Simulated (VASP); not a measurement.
# HfC (Fm-3m) in VASP: further runs

Aim: see how the results for HfC move with the level of theory and the settings. Levels: LDA, PBE+D3(BJ)+U, r2SCAN+U. Tasks: elastic constants, phonons, single point.

Everything below comes from runs of VASP 6.6.1. Logs are shortened: lines on timing, memory, paths and dates and some standing lists are left out, and cuts for length are marked.

## (1) The cell of the first run

It takes space group Fm-3m (No. 225, cubic). The conventional cell has a = 4.650 Å, b = 4.650 Å, c = 4.650 Å, α = 90.00°, β = 90.00°, γ = 90.00°. Hf (site symmetry m-3m) has 6 C at 2.33 Å within 3.1 Å. C (site symmetry m-3m) has 6 Hf at 2.33 Å within 3.1 Å.

## (2) Elastic constants, LDA

The input, INCAR:

```
PREC = Accurate
ENCUT = 600
EDIFF = 1E-8
ISMEAR = -1
SIGMA = 0.05
LREAL = False
LASPH = True
NELM = 60
ALGO = Normal
ISIF = 3
LWAVE = False
LCHARG = False
GGA = CA
IBRION = 6
NFREE = 2
POTIM = 0.015
NSW = 1
```

The input, KPOINTS:

```
regular mesh
0
Gamma
  7 7 7
```

The input, POSCAR:

```
HfC
1.0
    0.0000000000      2.3250000000      2.3250000000
    2.3250000000      0.0000000000      2.3250000000
    2.3250000000      2.3250000000      0.0000000000
Hf C
1 1
Direct
    0.5000000000      0.5000000000      0.5000000000
    0.0000000000      0.0000000000      0.0000000000
```

Potentials or basis: VASP PAW LDA potentials, release 64 (Hf_pv, C).

Command:

```console
$ cat potpaw_LDA.64/Hf_pv/POTCAR potpaw_LDA.64/C/POTCAR > POTCAR
$ mpirun -np 1 vasp_std > vasp.out
```

OUTCAR:

```text
PREC = Accurate
   ENCUT = 600
   EDIFF = 1E-8
   ISMEAR = -1
   LREAL = False
   LASPH = True
   NELM = 60
   ISIF = 3
   GGA = CA
   IBRION = 6
   NFREE = 2
   POTIM = 0.015
   NSW = 1

 ion  position               nearest neighbor table
   1  0.500  0.500  0.500-   2 2.33   2 2.33   2 2.33   2 2.33   2 2.33   2 2.33
   2  0.000  0.000  0.000-   1 2.33   1 2.33   1 2.33   1 2.33   1 2.33   1 2.33

  LATTYP: Found a face centered cubic cell.
 ALAT       =     4.6500000000

  Lattice vectors:

 A1 = (   0.0000000000,   2.3250000000,   2.3250000000)
 A2 = (   2.3250000000,   0.0000000000,   2.3250000000)
 A3 = (   2.3250000000,   2.3250000000,   0.0000000000)

Analysis of symmetry for initial positions (statically):
=====================================================================
 Subroutine PRICEL returns:
 Original cell was already a primitive cell.

 Routine SETGRP: Setting up the symmetry group for a
 face centered cubic supercell.

 Subroutine GETGRP returns: Found 48 space group operations
 (whereof 48 operations were pure point group operations)
 out of a pool of 48 trial point group operations.

The static configuration has the point symmetry O_h .

Analysis of symmetry for dynamics (positions and initial velocities):
=====================================================================
 Subroutine PRICEL returns:
 Original cell was already a primitive cell.

 Routine SETGRP: Setting up the symmetry group for a
 face centered cubic supercell.

 Subroutine GETGRP returns: Found 48 space group operations
 (whereof 48 operations were pure point group operations)
 out of a pool of 48 trial point group operations.

The dynamic configuration has the point symmetry O_h .

 Subroutine INISYM returns: Found 48 space group operations
 (whereof 48 operations are pure point group operations),
 and found     1 'primitive' translations

[... 347 lines left out ...]
      9       7.1766      0.00000
     10       7.1766      0.00000
     11       9.1693      0.00000
[... 309 lines left out ...]
 k-point    24 :       0.0000   -0.4286    0.1429
  band No.  band energies     occupation
      1     -24.1950      2.00000
      2     -23.7211      2.00000
      3     -23.6450      2.00000
      4      -2.7935      2.00000
      5       0.2742      2.00000
      6       3.0464      2.00000
      7       3.0853      2.00000
      8      10.1657      0.00000
      9      10.8113      0.00000
     10      11.0654      0.00000
     11      14.2337      0.00000

 [... further k-points ...]
[... 5 lines left out ...]
  --------------------------------------------------------------------------------------
  -------------------------------------------------------------------------------------
  Total       -1.8174503     -1.8279479     -1.8279479      0.0000000     -0.0000000     -0.0000000
  in kB     -115.8441932   -116.5133057   -116.5133057      0.0000000     -0.0000000     -0.0000000
  external PRESSURE =    -116.2902682 kB  Pullay stress =       0.0000000 kB
[... 17 lines left out ...]
  FREE ENERGIE OF THE ION-ELECTRON SYSTEM (eV)
  ---------------------------------------------------
  free  energy   TOTEN  =       -22.8449917706 eV

  energy  without entropy=      -22.8403081002  energy(sigma->0) =      -22.84264994

 INTERNAL STRAIN TENSORS FROM STRAINED CELLS
 ============================================

 INTERNAL STRAIN TENSOR FOR ION    1 for displacements in x,y,z  (eV/Angst):
          X           Y           Z          XY          YZ          ZX
  --------------------------------------------------------------------------------
  x    -0.00000     0.00000    -0.00000     0.00000     0.00000    -0.00000
  y     0.00000     0.00000     0.00000     0.00000     0.00000    -0.00000
  z    -0.00000     0.00000    -0.00000    -0.00000    -0.00000     0.00000

 INTERNAL STRAIN TENSORS FROM DISPLACED ATOMS
 ============================================

 INTERNAL STRAIN TENSOR FOR ION    1 for displacements in x,y,z  (eV/Angst):
          X           Y           Z          XY          YZ          ZX
  --------------------------------------------------------------------------------
  x     0.00000     0.00000     0.00000     0.00000     0.00000     0.00000
  y     0.00000     0.00000     0.00000     0.00000     0.00000     0.00000
  z     0.00000     0.00000     0.00000     0.00000     0.00000     0.00000

 INTERNAL STRAIN TENSOR FOR ION    2 for displacements in x,y,z  (eV/Angst):
          X           Y           Z          XY          YZ          ZX
  --------------------------------------------------------------------------------
  x     0.00000     0.00000     0.00000     0.00000     0.00000     0.00000
  y     0.00000     0.00000     0.00000     0.00000     0.00000     0.00000
  z     0.00000     0.00000     0.00000     0.00000     0.00000     0.00000

 Eigenvectors and eigenvalues of the dynamical matrix
 ----------------------------------------------------

   1 f  =   12.612641 THz    79.247563 2PiTHz  420.712428 cm-1    52.161670 meV
             X         Y         Z           dx          dy          dz
      2.325000  2.325000  2.325000     0.243748    0.060418   -0.000000
      0.000000  0.000000  0.000000    -0.939523   -0.232881   -0.000000
[... 21 lines left out ...]
   6 f/i=    0.000357 THz     0.002245 2PiTHz    0.011919 cm-1     0.001478 meV
             X         Y         Z           dx          dy          dz
      2.325000  2.325000  2.325000     0.165514   -0.934146    0.192130
      0.000000  0.000000  0.000000     0.042941   -0.242353    0.049846

--------------------------------------------------------------------------------------------------------

 ELASTIC MODULI CONTR FROM IONIC RELAXATION (kBar)
 Direction    XX          YY          ZZ          XY          YZ          ZX
 --------------------------------------------------------------------------------
 XX           0.0000      0.0000      0.0000      0.0000      0.0000      0.0000
 YY           0.0000      0.0000      0.0000      0.0000      0.0000      0.0000
 ZZ           0.0000      0.0000      0.0000      0.0000      0.0000      0.0000
 XY           0.0000      0.0000      0.0000      0.0000      0.0000      0.0000
 YZ           0.0000      0.0000      0.0000      0.0000      0.0000      0.0000
 ZX           0.0000      0.0000      0.0000      0.0000      0.0000      0.0000
 --------------------------------------------------------------------------------

 TOTAL ELASTIC MODULI (kBar)
 Direction    XX          YY          ZZ          XY          YZ          ZX
 --------------------------------------------------------------------------------
 XX        4520.6158   1198.5466   1198.5466     -0.0000      0.0000      0.0000
 YY        1198.5466   4520.6158   1198.5466      0.0000     -0.0000     -0.0000
 ZZ        1198.5466   1198.5466   4520.6158     -0.0000      0.0000      0.0000
 XY          -0.0000      0.0000     -0.0000   1577.5365      0.0000      0.0000
 YZ           0.0000     -0.0000      0.0000      0.0000   1577.5365      0.0000
 ZX           0.0000     -0.0000      0.0000      0.0000      0.0000   1577.5365
 --------------------------------------------------------------------------------
```

OSZICAR:

```text
N       E                     dE             d eps       ncg     rms          rms(c)
DAV:   1     0.203018199243E+02    0.20302E+02   -0.86771E+03   440   0.138E+03
DAV:   2    -0.242337018023E+02   -0.44536E+02   -0.41889E+02   557   0.221E+02
DAV:   3    -0.260073054694E+02   -0.17736E+01   -0.17413E+01   574   0.318E+01
DAV:   4    -0.260295354628E+02   -0.22230E-01   -0.22201E-01   525   0.355E+00
[... 192 lines left out ...]
DAV:   4    -0.228449934733E+02   -0.11107E-04   -0.19190E-04  1064   0.972E-02    0.361E-02
DAV:   5    -0.228449923282E+02    0.11451E-05   -0.27718E-06  1029   0.164E-02    0.149E-02
DAV:   6    -0.228449917985E+02    0.52967E-06   -0.59404E-07  1113   0.652E-03    0.228E-03
DAV:   7    -0.228449917694E+02    0.29090E-07   -0.14882E-07  1063   0.249E-03    0.679E-04
DAV:   8    -0.228449917706E+02   -0.11376E-08   -0.73126E-09   636   0.761E-04
  17 F= -.22844992E+02 E0= -.22842650E+02  d E =-.468367E-02
```

stdout:

```text
POSCAR found type information on POSCAR HfC
 POSCAR found :  2 types and       2 ions
 scaLAPACK will be used
 LDA part: xc-table for (Slater(with rela. corr.)+CA(PZ))
 , standard interpolation
 POSCAR, INCAR and KPOINTS ok, starting setup
 FFT: planning ... GRIDC
 FFT: planning ... GRID_SOFT
 FFT: planning ... GRID
 WAVECAR not read
 entering main loop
 Found     2 degrees of freedom:
 Adding 6 more for cell shape distortion
 Finite differences POTIM= 0.01500 DOF=   8
 bond charge predicted
 Finite differences progress:
 bond charge predicted
 Finite differences progress:
 bond charge predicted
 Finite differences progress:
 bond charge predicted
 Finite differences progress:
 bond charge predicted
 Finite differences progress:
 bond charge predicted
 Finite differences progress:
 bond charge predicted
 Finite differences progress:
 bond charge predicted
 Finite differences progress:
 bond charge predicted
 Finite differences progress:
 bond charge predicted
 Finite differences progress:
 bond charge predicted
 Finite differences progress:
 bond charge predicted
 Finite differences progress:
 bond charge predicted
 Finite differences progress:
 bond charge predicted
 Finite differences progress:
 bond charge predicted
 Finite differences progress:
 bond charge predicted
 Finite differences progress:
```

Run time: 7 min. Hardware: 1 thread of Intel Xeon 8259CL, shared host; peak memory 0.2 GiB.

What came out:

| Property | Result |
| --- | --- |
| Elastic constants C11, C12, C44 | 440, 108, 158 GPa |
| Voigt bulk modulus | 219 GPa |
| Highest phonon frequency at Γ | 421 cm⁻¹ |

Phonon frequencies in cm⁻¹ (negative: imaginary):
```tsv
q point	frequencies
(0.000, 0.000, 0.000)	0 0 0 421 421 421
```

Elastic tensor in Voigt notation (GPa, in the Cartesian axes of the cell as first typed):
```
440 108 108   0   0   0
108 440 108   0   0   0
108 108 440   0   0   0
  0   0   0 158   0   0
  0   0   0   0 158   0
  0   0   0   0   0 158
```

Clamped-ion elastic tensor (GPa):
```
440 108 108   0   0   0
108 440 108   0   0   0
108 108 440   0   0   0
  0   0   0 158   0   0
  0   0   0   0 158   0
  0   0   0   0   0 158
```

Note on the elastic constants: the cell is under a tension of 11.6 GPa (a pressure of −11.6 GPa), the mean of the first three numbers on the first "in kB" line of OUTCAR. That line isn't among those quoted here. By convention, VASP's IBRION = 6 tables give the curvature of the energy in logarithmic strain, while the moduli and stability follow from the slopes of stress against strain. In a stressed cell the two differ by the pressure in the nine constants of the upper-left block (C11, C12, …, C33). So 11.6 GPa was taken from those nine, and the others, such as C44, are unchanged. That makes C11 440 GPa in place of 452, and the Voigt bulk modulus 219 GPa in place of 231. The table in the OUTCAR excerpt is as VASP printed it.

Caveat: the cell is under stress, which shifts elastic constants; spin-orbit coupling is left out, which moves the levels of the heavy elements.

## (3) Phonons, PBE+D3(BJ)+U, collinear spin (15.71 Å³/atom)

This run uses another cell than the first one, of 15.71 Å³/atom.

The input, INCAR:

```
PREC     = Accurate       # precision mode
ENCUT    = 520            # plane-wave cutoff, eV
EDIFF    = 1E-8           # SCF threshold, eV
ISMEAR   = 0              # smearing method
SIGMA    = 0.02           # smearing width, eV
LREAL    = F              # projectors in reciprocal space
LASPH    = T              # aspherical terms in the spheres
NELM     = 150            # most SCF steps
ALGO     = Normal         # electronic algorithm
ISIF     = 2              # what is computed and relaxed
LWAVE    = F              # write WAVECAR
LCHARG   = F              # write CHGCAR
ISPIN    = 2              # spin polarisation
MAGMOM   = 0.5 0          # initial moments
LORBIT   = 11             # projections on sites
LMAXMIX  = 4              # l up to which the mixer works
LDAU     = T              # DFT+U
LDAUTYPE = 2            
LDAUL    = 2 -1           # shell
LDAUU    = 3.5 0          # U, eV
LDAUJ    = 0 0          
LDAUPRINT= 1            
GGA      = PE             # functional
IVDW     = 12             # dispersion correction
IBRION   = 6              # ionic algorithm
NFREE    = 2            
POTIM    = 0.015          # step
NSW      = 1              # ionic steps
```

The input, KPOINTS:

```
Automatic mesh
0
Gamma
  6 6 6
```

The input, POSCAR:

```
HfC
1.0
    0.0000000000      2.5045303272      2.5045303272
    2.5045303272      0.0000000000      2.5045303272
    2.5045303272      2.5045303272      0.0000000000
Hf C
1 1
Direct
    0.5000000000      0.5000000000      0.5000000000
    0.0000000000      0.0000000000      0.0000000000
```

Potentials or basis: VASP PAW PBE potentials, release 64 (Hf_pv, C).

Command:

```console
$ cat potpaw_PBE.64/Hf_pv/POTCAR potpaw_PBE.64/C/POTCAR > POTCAR
$ mpirun -np 1 vasp_std > vasp.out
```

OUTCAR:

```text
PREC = Accurate
   ENCUT = 520
   EDIFF = 1E-8
   ISMEAR = 0
   LREAL = F
   LASPH = T
   NELM = 150
   ISIF = 2
   ISPIN = 2
   LORBIT = 11
   GGA = PE
   IVDW = 12
   IBRION = 6
   NFREE = 2
   POTIM = 0.015
   NSW = 1
 IVDW          = 12

 ion  position               nearest neighbor table
   1  0.500  0.500  0.500-   2 2.50   2 2.50   2 2.50   2 2.50   2 2.50   2 2.50
[... 1138 lines left out ...]
  y     0.00000     0.00000     0.00000     0.00000     0.00000     0.00000
  z     0.00000     0.00000     0.00000     0.00000     0.00000     0.00000

 Eigenvectors and eigenvalues of the dynamical matrix
 ----------------------------------------------------

   1 f  =    9.488379 THz    59.617245 2PiTHz  316.498265 cm-1    39.240766 meV
             X         Y         Z           dx          dy          dz
      2.504530  2.504530  2.504530     0.000000    0.251012    0.000000
      0.000000  0.000000  0.000000     0.000000   -0.967984    0.000000
[... 21 lines left out ...]
   6 f/i=    0.000829 THz     0.005211 2PiTHz    0.027664 cm-1     0.003430 meV
             X         Y         Z           dx          dy          dz
      2.504530  2.504530  2.504530     0.000000   -0.967984    0.000000
      0.000000  0.000000  0.000000     0.000000   -0.251012    0.000000

 ELASTIC MODULI CONTR FROM IONIC RELAXATION (kBar)
 Direction    XX          YY          ZZ          XY          YZ          ZX
 --------------------------------------------------------------------------------
 XX           0.0000      0.0000      0.0000      0.0000      0.0000      0.0000
 YY           0.0000      0.0000      0.0000      0.0000      0.0000      0.0000
 ZZ           0.0000      0.0000      0.0000      0.0000      0.0000      0.0000
 XY           0.0000      0.0000      0.0000      0.0000      0.0000      0.0000
 YZ           0.0000      0.0000      0.0000      0.0000      0.0000      0.0000
 ZX           0.0000      0.0000      0.0000      0.0000      0.0000      0.0000
 --------------------------------------------------------------------------------

 total charge

# of ion       s       p       d       tot
------------------------------------------
    1        0.285   6.447   1.214   7.946
    2        0.850   1.421   0.000   2.271
--------------------------------------------------
tot          1.135   7.868   1.214  10.217

 magnetization (x)

# of ion       s       p       d       tot
------------------------------------------
    1        0.000  -0.003  -0.003  -0.005
    2       -0.001  -0.019   0.000  -0.019
--------------------------------------------------
tot         -0.001  -0.021  -0.003  -0.024
```

stdout:

```text
POSCAR found type information on POSCAR HfC
 POSCAR found :  2 types and       2 ions
 scaLAPACK will be used
 LDA part: xc-table for (Slater+PW92), standard interpolation
 POSCAR, INCAR and KPOINTS ok, starting setup
 FFT: planning ... GRIDC
 FFT: planning ... GRID_SOFT
 FFT: planning ... GRID
 WAVECAR not read
 entering main loop
 Found     2 degrees of freedom:
 Finite differences POTIM= 0.01500 DOF=   2
 bond charge predicted
 Finite differences progress:
 bond charge predicted
 Finite differences progress:
 bond charge predicted
 Finite differences progress:
 bond charge predicted
 Finite differences progress:
```

Run time: 2.6 min. Hardware: 1 thread of Intel Xeon 8259CL, shared host; peak memory 0.2 GiB.

Results:

* Net moment: -0.04 μB per cell
* Valence electrons inside the program's atomic spheres: Hf 7.95; C 2.27
* Highest phonon frequency at Γ: 316 cm⁻¹
* Dispersion energy per atom: -0.283 eV

Phonon frequencies in cm⁻¹ (negative: imaginary):
| q point | frequencies |
| --- | --- |
| (0.000, 0.000, 0.000) | 0 0 0 316 316 316 |

Eigenvalues of the final occupation matrices:
| site | spin | trace | eigenvalues |
| --- | --- | --- | --- |
| site 1 d | 1 | 0.62 | 0.08 0.08 0.08 0.19 0.19 |
| site 1 d | 2 | 0.62 | 0.08 0.08 0.08 0.19 0.19 |

Caveat: the k points lie up to 0.36 Å⁻¹ apart; the cell stands under pressure or tension, which shifts response properties; three body term missing; spin-orbit coupling is left out, which moves the levels of the heavy elements; the U is typed as a test and isn't derived for this compound.

(Part 1 of 2 ends here.)
